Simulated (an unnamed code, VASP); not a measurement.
Two plane-wave programs on Bi

The input INCAR:

```
SYSTEM = Bi
PREC = Accurate
ENCUT = 600
EDIFF = 1E-6
ISMEAR = -1
SIGMA = 0.1
LREAL = .False.
LASPH = .True.
NELM = 100
ALGO = Normal
ISIF = 3
LWAVE = .False.
LCHARG = .False.
GGA = CA
IBRION = 2
NSW = 80
EDIFFG = -0.01
```

The input KPOINTS:

```
regular mesh
0
Gamma
  10 10 6
  0 0 0
```

POSCAR

```
Bi
1.0
    3.5579831475      0.0000000000      0.0000000000
   -1.7789915738      3.0813037920      0.0000000000
    0.0000000000      0.0000000000      5.8101864799
Bi
2
Direct
    0.3333333333      0.6666666667      0.2500000000
    0.6666666667      0.3333333333      0.7500000000
```

Input for the unnamed code:

```yaml
crystal:
  lattice:
    - [3.5579831475, 0.0, 0.0]
    - [-1.7789915738, 3.081303792, 0.0]
    - [0.0, 0.0, 5.8101864799]
  atoms:
    - { symbol: Bi, position: [0.3333333333, 0.6666666667, 0.25] }
    - { symbol: Bi, position: [0.6666666667, 0.3333333333, 0.75] }
hamiltonian:
  xc: lda
  pseudopotentials:
    kind: paw
    paw:
      Bi: "pseudopotentials/Bi.paw"
basis:
  ecutwfc: 420
  fft_grid_basis: typed
kpoints:
  mp_grid: { grid: [10, 10, 6], shift: [0, 0, 0] }
magnetization:
  spin_polarized: false
scf:
  occupations: { method: fermi_dirac, width: 0.1 }
relax:
  max_steps: 60
  f_tol: 0.01
  cell: {}
```

Alike in both runs: task relaxation of cell and atoms; functional LDA; k mesh 10 × 10 × 6; occupations fermi-dirac, width 0.1 eV; no spin polarisation.

```csv
,VASP,unnamed code
version,VASP 6.6.1,unnamed code
potentials or method,"VASP PAW LDA potentials, release 64 (Bi_d), cutoff 600 eV","plane waves (420 eV) with PAW, scalar-relativistic"
valence electrons in the cell,30,30
```

```csv
,VASP,unnamed code,unnamed code less VASP
relaxed volume (Å³/atom),29.46,29.38,-0.079
relaxed cell length with the largest relative difference (Å),3.463,3.459,-0.0038
```

LDA's correlation is that of Perdew and Zunger in VASP and of Perdew and Wang (1992) in the unnamed code.

Neither program's run includes spin-orbit coupling.

How long it took:

- unnamed code: 6.4 s of wall time on 2 threads of an Arm Neoverse V2.

Each run was timed once on a shared host, so it is rough. The unnamed code's time covers its whole relaxation, of 5 steps. The unnamed code was a development build. These times show the scale of the cost.
